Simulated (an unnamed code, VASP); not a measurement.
## One calculation of TiCo, two programs

INCAR

```
SYSTEM = TiCo
ALGO     = Normal         ! electronic algorithm
EDIFF    = 1E-7           ! SCF threshold, eV
EDIFFG   = -0.01          ! ionic threshold
ENCUT    = 600            ! plane-wave cutoff, eV
GGA      = RP             ! functional
IBRION   = 2              ! ionic algorithm
ISIF     = 3              ! what is computed and relaxed
ISMEAR   = -1             ! smearing method
ISPIN    = 2              ! spin polarisation
IVDW     = 13             ! dispersion correction
LASPH    = .True.         ! aspherical terms in the spheres
LCHARG   = .False.        ! write CHGCAR
LMAXMIX  = 4              ! l up to which the mixer works
LORBIT   = 11             ! projections on sites
LREAL    = .False.        ! projectors in reciprocal space
LWAVE    = .False.        ! write WAVECAR
MAGMOM   = 2 1            ! initial moments
NELM     = 150            ! most SCF steps
NSW      = 60             ! ionic steps
PREC     = Accurate       ! precision mode
SIGMA    = 0.05           ! smearing width, eV
```

Contents of KPOINTS:

```
k-points
0
Gamma
  9 9 9
  0 0 0
```

The input POSCAR:

```
TiCo
1.0
    2.9861109900      0.0000000000      0.0000000000
    0.0000000000      2.9861109900      0.0000000000
    0.0000000000      0.0000000000      2.9861109900
Co Ti
1 1
Direct
    0.5000000000      0.5000000000      0.5000000000
    0.0000000000      0.0000000000      0.0000000000
```

input.yaml

```yaml
crystal:
  lattice:
    - [2.98611099, 0.0, 0.0]
    - [0.0, 2.98611099, 0.0]
    - [0.0, 0.0, 2.98611099]
  atoms:
    - { symbol: Co, position: [0.5, 0.5, 0.5], spin: 2.0 }
    - { symbol: Ti, position: [0.0, 0.0, 0.0], spin: 1.0 }
hamiltonian:
  xc: rpbe
  pseudopotentials: { kind: paw }
  dispersion: d4
magnetization:
  spin_polarized: true
kpoints:
  mp_grid: { grid: [9, 9, 9] }
scf:
  occupations: { method: fermi_dirac, width: 0.05 }
output:
  forces: true
  stress: true
relax:
  f_tol: 0.01
  max_steps: 40
  cell: { stress_tol: 0.05 }
```

Alike in both runs: task relaxation of cell and atoms; functional RPBE; dispersion D4; k mesh 9 × 9 × 9; occupations fermi-dirac, width 0.05 eV; collinear spin.

|  | VASP | unnamed code |
| --- | --- | --- |
| version | VASP 6.6.1 | unnamed code |
| potentials or method | VASP PAW PBE potentials, release 64 (Co, Ti_sv) | unnamed-code PAW |
| plane-wave cutoff (eV) | 600 | 420 |
| valence electrons in the cell | 21 | 29 |

The unnamed code gave:

```
net moment per atom (μB)                                                      : 0.41
size of the moment on the site where the two differ most (μB)                 : 0.94
relaxed volume (Å³/atom)                                                      : 13.09
relaxed length of the cell vector where the two differ most in proportion (Å) : 2.969
```

Question: What did VASP give for the same quantities?

Answer: net moment per atom (μB): 0.40; size of the moment on the site where the two differ most (μB): 0.89; relaxed volume (Å³/atom): 13.04; relaxed length of the cell vector where the two differ most in proportion (Å): 2.966.

VASP's potentials were made for PBE, not for RPBE. Site moments also hang on the region over which each program counts them. VASP's potentials hold 21 valence electrons a cell and the unnamed code's 29, so a difference there can come from the potentials and not from the codes.

Noted on the unnamed code's run: the plane-wave basis is chosen anew once the cell has moved, so the energies of steps on either side of that aren't comparable.

Cost of the runs:

- unnamed code: 4.8 s of wall time on 2 threads of an Intel Xeon 6975P-C (Granite Rapids), started by `dft run input.yaml --threads 2 --pin off --max-ram 5632MiB --backend cpu --events-out ev --progress --plain --runs-dir out`.

Each time is that of a single run on a host shared with other jobs, which can slow it. The unnamed code's time covers its whole relaxation, of 4 steps. The unnamed code was a development build.
